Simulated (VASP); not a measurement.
# ZrSi2Sb4 (I422) in VASP: single point with r2SCAN+rVV10

Aim: the single point of ZrSi2Sb4 with r2SCAN+rVV10.

Everything below comes from runs of VASP 6.6.1. Logs are shortened: lines on timing, memory, paths and dates and some standing lists are left out, and cuts for length are marked.

**1. The cell of the first run**

Symmetry: I422, No. 97, tetragonal system. Conventional cell: a = 7.467 Å, b = 7.467 Å, c = 6.408 Å, α = 90.00°, β = 90.00°, γ = 90.00°. Zr (site symmetry 422) has 8 Sb at 3.14 Å and 4 Si at 3.73 Å within 4.1 Å. Si (site symmetry 222) has 4 Sb at 2.61 Å and 2 Si at 3.20 Å within 3.4 Å. Within 3.6 Å of Sb (site symmetry 2) lie 4 Si at 2.61 to 3.59 Å and 2 Zr at 3.14 Å and 2 Sb at 3.41 Å.

**2. Single point, r2SCAN+rVV10**

POSCAR reads:

```
ZrSi2Sb4
1.0
   -3.7333278955      3.7333278955      3.2041560682
    3.7333278955     -3.7333278955      3.2041560682
    3.7333278955      3.7333278955     -3.2041560682
Zr Si Sb
1 2 4
Direct
    0.0000000000      0.0000000000      0.0000000000
    0.0000000000      0.5000000000      0.5000000000
    0.5000000000      0.0000000000      0.5000000000
    0.0547279105      0.9452720895      0.5000000000
    0.5547279105      0.0547279105      0.1094558209
    0.9452720895      0.4452720895      0.8905441791
    0.4452720895      0.5547279105      0.5000000000
```

INCAR.step1 reads:

```
PREC = Accurate
ENCUT = 550
ISMEAR = -1
SIGMA = 0.03
LREAL = False
LASPH = True
NELM = 120
NBANDS = 49
GGA = PE
ALGO = Normal
EDIFF = 1E-5
LWAVE = True
LCHARG = False
GGA_COMPAT = False
```

INCAR.step2 reads:

```
PREC = Accurate
ENCUT = 550
EDIFF = 1E-6
ISMEAR = -1
SIGMA = 0.03
LREAL = False
LASPH = True
NELM = 120
ALGO = Normal
ISIF = 2
LWAVE = False
LCHARG = False
METAGGA = R2SCAN
LMIXTAU = True
LUSE_VDW = True
IVDW_NL = 2
BPARAM = 11.95
CPARAM = 0.0093
NBANDS = 49
ISTART = 1
GGA_COMPAT = False
```

KPOINTS reads:

```
regular mesh
0
Gamma
  6 6 6
```

Potentials or basis: VASP PAW PBE potentials, release 64 (Zr_sv, Si, Sb_d_GW).

The run is started by

```
$ cat potpaw_PBE.64/Zr_sv/POTCAR potpaw_PBE.64/Si/POTCAR potpaw_PBE.64/Sb_d_GW/POTCAR > POTCAR
$ cp INCAR.step1 INCAR
$ mpirun -np 1 vasp_std > vasp.out
$ cp INCAR.step2 INCAR
$ mpirun -np 1 vasp_std > vasp.out
```

OUTCAR:

```text
PREC = Accurate
   ENCUT = 550
   EDIFF = 1E-6
   ISMEAR = -1
   LREAL = False
   LASPH = True
   NELM = 120
   ISIF = 2
   METAGGA = R2SCAN
   IVDW_NL = 2
   BPARAM = 11.95
   ISTART = 1

 ion  position               nearest neighbor table
   1  0.000  0.000  0.000-   5 3.14   6 3.14   7 3.14   4 3.14   4 3.14   7 3.14   6 3.14   5 3.14

   2  0.000  0.500  0.500-   4 2.61   7 2.61   5 2.61   6 2.61
   3  0.500  0.000  0.500-   4 2.61   7 2.61   6 2.61   5 2.61
   4  0.055  0.945  0.500-   2 2.61   3 2.61   1 3.14   1 3.14   7 3.41   7 3.41
   5  0.555  0.055  0.109-   2 2.61   3 2.61   1 3.14   1 3.14   6 3.41   6 3.41
   6  0.945  0.445  0.891-   3 2.61   2 2.61   1 3.14   1 3.14   5 3.41   5 3.41
   7  0.445  0.555  0.500-   2 2.61   3 2.61   1 3.14   1 3.14   4 3.41   4 3.41

  LATTYP: Found a body centered tetragonal cell.
 ALAT       =     7.4666557910
 C/A-ratio  =     0.8582573398

  Lattice vectors:

 A1 = (  -3.7333278955,   3.7333278955,   3.2041560682)
 A2 = (   3.7333278955,  -3.7333278955,   3.2041560682)
 A3 = (   3.7333278955,   3.7333278955,  -3.2041560682)

Analysis of symmetry for initial positions (statically):
=====================================================================
 Subroutine PRICEL returns:
 Original cell was already a primitive cell.

 Routine SETGRP: Setting up the symmetry group for a
 body centered tetragonal supercell.

 Subroutine GETGRP returns: Found  8 space group operations
 (whereof  8 operations were pure point group operations)
 out of a pool of 16 trial point group operations.

The static configuration has the point symmetry D_4 .

Analysis of symmetry for dynamics (positions and initial velocities):
=====================================================================
 Subroutine PRICEL returns:
 Original cell was already a primitive cell.

 Routine SETGRP: Setting up the symmetry group for a
 body centered tetragonal supercell.

 Subroutine GETGRP returns: Found  8 space group operations
 (whereof  8 operations were pure point group operations)
 out of a pool of 16 trial point group operations.

The dynamic configuration has the point symmetry D_4 .

 Subroutine INISYM returns: Found  8 space group operations
 (whereof  8 operations are pure point group operations),
 and found     1 'primitive' translations

----------------------------------------------------------------------------------------

                                     Primitive cell

  volume of cell :     178.6347

  direct lattice vectors                    reciprocal lattice vectors
    -3.733327895  3.733327895  3.204156068     0.000000000  0.133928767  0.156047330
     3.733327895 -3.733327895  3.204156068     0.133928767  0.000000000  0.156047330
     3.733327895  3.733327895 -3.204156068     0.133928767  0.133928767  0.000000000

  length of vectors
     6.175928308  6.175928308  6.175928308     0.205639694  0.205639694  0.189403878

  position of ions in fractional coordinates (direct lattice)
     0.000000000  0.000000000  0.000000000
     0.000000000  0.500000000  0.500000000
     0.500000000  0.000000000  0.500000000
     0.054727910  0.945272090  0.500000000
     0.554727910  0.054727910  0.109455821
     0.945272090  0.445272090  0.890544179
     0.445272090  0.554727910  0.500000000

  ion indices of the primitive-cell ions
   primitive index   ion index
                 1           1
                 2           2
                 3           3
                 4           4
                 5           5
                 6           6
                 7           7

----------------------------------------------------------------------------------------

 KPOINTS: regular mesh

Automatic generation of k-mesh.
 Grid dimensions read from file:
 generate k-points for:    6    6    6

 Generating k-lattice:

  Cartesian coordinates                     Fractional coordinates (reciprocal lattice)
     0.000000000  0.022321461  0.026007888     0.166666667  0.000000000  0.000000000
     0.022321461  0.000000000  0.026007888     0.000000000  0.166666667  0.000000000
     0.022321461  0.022321461  0.000000000     0.000000000  0.000000000  0.166666667

  Length of vectors
     0.034273282  0.034273282  0.031567313

  Shift w.r.t. Gamma in fractional coordinates (k-lattice)
     0.000000000  0.000000000  0.000000000

 Subroutine IBZKPT returns following result:
 ===========================================

 Found     30 irreducible k-points:

 Following reciprocal coordinates:
            Coordinates               Weight
  0.000000  0.000000  0.000000      1.000000
  0.166667  0.000000 -0.000000      8.000000
  0.333333  0.000000 -0.000000      8.000000
  0.500000  0.000000 -0.000000      4.000000
  0.166667  0.166667 -0.000000      8.000000
  0.333333  0.166667 -0.000000     16.000000
[... 16 lines left out ...]
 -0.333333 -0.333333  0.166667      8.000000
 -0.166667 -0.333333  0.166667      8.000000
 [... further k-points ...]
   k-points           NKPTS =     30   k-points in BZ     NKDIM =     30   number of bands    NBANDS=     49
   number of dos      NEDOS =    301   number of ions     NIONS =      7
   total plane-waves  NPLWV = 110592
   dimension x,y,z NGX =    48 NGY =   48 NGZ =   48
   dimension x,y,z NGXF=    96 NGYF=   96 NGZF=   96
   ions per type =               1   2   4
   NGX,Y,Z   is equivalent  to a cutoff of  12.92, 12.92, 12.92 a.u.
   NGXF,Y,Z  is equivalent  to a cutoff of  25.84, 25.84, 25.84 a.u.
 SYSTEM =  unknown system
   PREC   = accura    normal or accurate (medium, high low for compatibility)
   ISTART =      1    job   : 0-new  1-cont  2-samecut
   ICHARG =      0    charge: 1-file 2-atom 10-const
   ISPIN  =      1    spin polarized calculation?
   LNONCOLLINEAR =      F non collinear calculations
   LSORBIT =      F    spin-orbit coupling
   LASPH  =      T    aspherical Exc in radial PAW
   ENCUT  =  550.0 eV  40.42 Ry    6.36 a.u.  11.81 11.81 11.81*2*pi/ulx,y,z
   NELM   =    120;   NELMIN=  2; NELMDL=  0     # of ELM steps
   EDIFF  = 0.1E-05   stopping-criterion for ELM
   LREAL  =      F    real-space projection
   EDIFFG = 0.1E-04   stopping-criterion for IOM
   NSW    =      0    number of steps for IOM
   IBRION =     -1    ionic relax: 0-MD 1-quasi-New 2-CG
   NFREE  =      0    steps in history (QN), initial steepest desc. (CG)
   ISIF   =      2    stress and relaxation
   ISYM   =      2    0-nonsym 1-usesym 2-fastsym
   POTIM  = 0.5000    time-step for ionic-motion
   TEBEG  =    0.0;   TEEND  =   0.0 temperature during run
   PSTRESS=    0.0 pullay stress
   NELECT =      80.0000    total number of electrons
   NUPDOWN=      -1.0000    fix difference up-down
   EMIN   =  10.00;   EMAX   =-10.00  energy-range for DOS
   EFERMI =   0.00;   METHOD = LEGACY
   ISMEAR =    -1;   SIGMA  =   0.03  broadening in eV -4-tet -1-fermi 0-gaus
   EFERMI_NEDOS =   21; number of points for ismear=-14 and -15
   IALGO  =     38    algorithm
   IMIX   =      4    mixing-type and parameters
     AMIX     =   0.40;   BMIX     =  1.00
     AMIX_MAG =   1.60;   BMIX_MAG =  1.00
  volume/ion in A,a.u.               =      25.52       172.21
  Fermi-wavevector in a.u.,A,eV,Ry     =   1.252515  2.366910 21.344728  1.568793
  Thomas-Fermi vector in A             =   2.386411
   LORBIT       =      0    0 simple, 1 ext, 2 COOP (PROOUT), +10 PAW based schemes
   METAGGA = R2SCAN    functional components
   LHFCALC =     F    Hartree Fock is set to
   AEXX    =    0.0000 exact exchange contribution
   IVDW_NL    =     2    kernel type
   BPARAM     =11.9500
   IVDW    =     0    specifies the selected vdW correction
   LEPSILON=     F    determine dielectric tensor
   LRPA    =     F    only Hartree local field effects (RPA)
 non-spin polarized calculation
  energy-cutoff  :      550.00
  volume of cell :      178.63
 maximum number of plane-waves:      5264
   NGX = 23   NGY = 23   NGZ = 23

 number of electron      80.0000002 magnetization

 Free energy of the ion-electron system (eV)
  ---------------------------------------------------
  ext. energy  EPLUGINS =         0.00000000
  ---------------------------------------------------
  free energy    TOTEN  =      -140.66816902 eV

  energy without entropy =     -140.66649512  energy(sigma->0) =     -140.66733207

 E-fermi :   6.2208     XC(G=0): -10.8407

 val. band max:        6.1401707527   @ k =  -0.3333   0.3333   0.3333
 cond. band min:       6.2579876394   @ k =  -0.3333  -0.3333   0.3333
 fundamental gap:      0.1178168867
 Fermi energy:         6.2208329953

 k-point     1 :       0.0000    0.0000    0.0000
  band No.  band energies     occupation
      1     -45.7486      2.00000
      2     -23.5003      2.00000
      3     -23.4998      2.00000
      4     -23.4998      2.00000
      5     -23.4927      2.00000
      6     -23.4853      2.00000
[... 41 lines left out ...]
     48      10.2073      0.00000
     49      10.2103      0.00000

 k-point     2 :       0.1667    0.0000   -0.0000
  band No.  band energies     occupation
      1     -45.7486      2.00000
      2     -23.5048      2.00000
      3     -23.5024      2.00000
      4     -23.5004      2.00000
      5     -23.4981      2.00000
      6     -23.4790      2.00000
[... 41 lines left out ...]
     48       9.8244      0.00000
     49      10.4873      0.00000

 k-point     3 :       0.3333    0.0000   -0.0000
  band No.  band energies     occupation
      1     -45.7486      2.00000
      2     -23.5088      2.00000
      3     -23.5063      2.00000
      4     -23.5043      2.00000
      5     -23.5030      2.00000
      6     -23.4706      2.00000
[... 1081 lines left out ...]
     48       9.3903      0.00000
     49       9.7830      0.00000

 k-point    24 :      -0.1667   -0.3333    0.1667
  band No.  band energies     occupation
      1     -45.7486      2.00000
      2     -23.5103      2.00000
      3     -23.5091      2.00000
      4     -23.5063      2.00000
      5     -23.5046      2.00000
      6     -23.4670      2.00000
[... 41 lines left out ...]
     48       9.2716      0.00000
     49       9.8327      0.00000

 [... further k-points ...]

------------------------ aborting loop because EDIFF is reached ----------------------------------------

  FORCE on cell =-STRESS in cart. coord.  units (eV):
  Direction    XX          YY          ZZ          XY          YZ          ZX
  --------------------------------------------------------------------------------------
  -------------------------------------------------------------------------------------
  Total        0.0507894      0.0507894      0.0653190      0.0000000      0.0000000      0.0000000
  in kB        0.4555311      0.4555311      0.5858472      0.0000000      0.0000000      0.0000000
  external PRESSURE =       0.4989698 kB  Pullay stress =       0.0000000 kB

 VOLUME and BASIS-vectors are now :
 -----------------------------------------------------------------------------
  energy-cutoff  :      550.00
  volume of cell :      178.63
      direct lattice vectors                 reciprocal lattice vectors
    -3.733327895  3.733327895  3.204156068     0.000000000  0.133928767  0.156047330
     3.733327895 -3.733327895  3.204156068     0.133928767  0.000000000  0.156047330
     3.733327895  3.733327895 -3.204156068     0.133928767  0.133928767  0.000000000

 POSITION                                       TOTAL-FORCE (eV/Angst)
 -----------------------------------------------------------------------------------
      0.00000      0.00000      0.00000        -0.000000     -0.000000      0.000000
      3.73333      0.00000      0.00000        -0.000000     -0.000000      0.000000
      0.00000      3.73333      0.00000        -0.000000     -0.000000      0.000000
      5.19136     -1.45803      1.60208         0.005764     -0.005764      0.000000
     -1.45803      2.27530      1.60208        -0.005764     -0.005764     -0.000000
      1.45803      5.19136      1.60208         0.005764      0.005764     -0.000000
      2.27530      1.45803      1.60208        -0.005764      0.005764      0.000000
 -----------------------------------------------------------------------------------
    total drift:                               -0.000000      0.000000     -0.000000

  FREE ENERGIE OF THE ION-ELECTRON SYSTEM (eV)
  ---------------------------------------------------
  free  energy   TOTEN  =      -140.6681690229 eV

  energy  without entropy=     -140.6664951180  energy(sigma->0) =     -140.66733207
```

It took 17 min on 1 thread of Intel Xeon Platinum 8559C (Emerald Rapids), shared host; peak memory 0.92 GiB.

What came out:

* Free energy: -140.6682 eV
* Pressure: 0.0 GPa
* Largest force: 0.008 eV/Å
* Band gap on the k mesh: zero (bands 40 and 41 overlap by 0.59 eV)

Forces in eV/Å, atoms in the order of the input:
```
Zr   0.000  0.000  0.000
Si   0.000  0.000  0.000
Si   0.000  0.000  0.000
Sb   0.006 -0.006  0.000
Sb  -0.006 -0.006  0.000
Sb   0.006  0.006  0.000
Sb  -0.006  0.006  0.000
```

Levels at points of the mesh, in eV from the Fermi level:
```tsv
k point	band 36	band 37	band 38	band 39	band 40	band 41	band 42	band 43	band 44	band 45
(0.00, 0.00, 0.00)	-2.44	-1.03	-0.27	-0.27	-0.15	0.34	1.21	1.34	1.34	2.14
(0.50, 0.00, 0.00)	-2.62	-2.23	-2.15	-1.65	-0.66	0.37	1.02	1.21	1.29	1.48
(0.50, 0.50, 0.00)	-2.43	-2.33	-1.94	-1.71	0.19	0.32	1.14	1.44	1.59	1.68
(0.50, 0.50, 0.50)	-2.16	-2.16	-1.29	-1.01	-1.01	-0.30	0.06	1.41	1.41	1.59
```

Caveat: the PAW data sets were made with another functional, which shifts forces and pressure a little; spin-orbit coupling is left out, which moves the levels of the heavy elements.

The gap in the log of VASP goes by the Fermi energy; the results here count the filled bands.